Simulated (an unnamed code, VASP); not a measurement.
One calculation of SiGe, two programs

```
Si Ge
1.0
     3.34394   -3.35036   -0.00427
     3.34394    3.35036   -0.00427
    -0.05631    0.00000    3.83517
Si Ge
2 2
Direct
  0.14156 0.19250 0.12292
  0.80750 0.85844 0.87708
  0.49344 0.85910 0.37206
  0.14090 0.50656 0.62794
```

Alike in both runs: functional PBE; k mesh 10 × 10 × 12; occupations gaussian, width 0.1 eV; no spin polarisation.

The unnamed code relaxed the structure, and its values are those at the end. VASP's run is a single point on that final structure, the one shown.

|  | VASP | unnamed code |
| --- | --- | --- |
| version | VASP 6.6.1 | unnamed code |
| potentials or method | VASP PAW PBE potentials, release 64 (Si, Ge_d), cutoff 520 eV | scalar-relativistic, plane waves, PAW |
| valence electrons in the cell | 36 | 36 |

|  | VASP | unnamed code | unnamed code less VASP |
| --- | --- | --- | --- |
| gap on the k mesh at the Fermi level (eV) | none | none | - |
| pressure (GPa) | -0.1 | 0.0 | +0.08 |

A gap of «none» marks a metal or a gap that the smearing closes.

Cost of the runs:

|  | unnamed code | VASP |
| --- | --- | --- |
| wall time | 161 s | not given |
| run on | 1 thread | 1 core |
| processor | Arm Neoverse V1 | Intel Xeon 6975P-C (Granite Rapids) |
| launch command | `dft run input.yaml --threads 1 --pin off --max-ram 2560MiB --backend cpu --events-out ev --progress --plain --runs-dir out` | `mpirun -np 1 vasp_std > vasp.out` |

Each run was timed once on a host shared with other jobs, which can slow it. The unnamed code's time covers its whole relaxation, of 2 steps. The unnamed code was a development build. These times show the scale of the cost.
